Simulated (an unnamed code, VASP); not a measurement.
One calculation of Zr3W, two programs

```xyz
8
Lattice="6.2833 0.0000 0.0000 -3.1417 5.4415 0.0000 0.0000 0.0000 4.9590" Properties=species:S:1:pos:R:3 pbc="T T T"
Zr    4.6419    0.9477    1.2397
Zr    1.6414    0.9477    1.2397
Zr    3.1417    3.5462    1.2397
Zr    1.5002    4.4938    3.7192
Zr    0.0000    1.8953    3.7192
Zr   -1.5002    4.4938    3.7192
W     0.0000    3.6277    1.2397
W     3.1417    1.8138    3.7192
```

Change from the starting cell: species swapped into the Mg3Zn type (P6_3/mmc, No. 194).

Alike in both runs: functional PBE; k mesh 3 × 3 × 4; occupations gaussian, width 0.2 eV; no spin polarisation.

The unnamed code relaxed the structure, and its values are those at the end. VASP's run is a single point on that final structure, the one shown.

|  | VASP | unnamed code |
| --- | --- | --- |
| version | VASP 6.6.1 | unnamed code |
| potentials or method | VASP PAW PBE potentials, release 64 (Zr_sv, W_sv) | scalar-relativistic, plane waves, PAW |
| plane-wave cutoff (eV) | 500 | 420 |
| valence electrons in the cell | 100 | 100 |

The unnamed code gave:

| Property | Result |
| --- | --- |
| gap on the k mesh at the Fermi level (eV) | none |
| pressure (GPa) | -0.4 |
| rms of the force components (eV/Å) | 0.020 |

Q: What did VASP give for the same quantities?

A: gap on the k mesh at the Fermi level (eV): none; pressure (GPa): -0.3; rms of the force components (eV/Å): 0.020.

A gap of «none» marks a metal or a gap that the smearing closes.

The k mesh is coarse, so the values compare programs but aren't converged. Spin-orbit coupling is off throughout.

How long it took:

- unnamed code: 57 s of wall time on 1 thread of an Intel Xeon at 2.5 GHz (Skylake/Cascade Lake), started by `dft run input.yaml --threads 1 --pin off --max-ram 2560MiB --backend cpu --events-out ev --progress --plain --runs-dir out`.

Each time is that of a single run on a host shared with other jobs, which can slow it. The unnamed code's time covers its whole relaxation, of 4 steps. The unnamed code was a development build. These times show the scale of the cost.
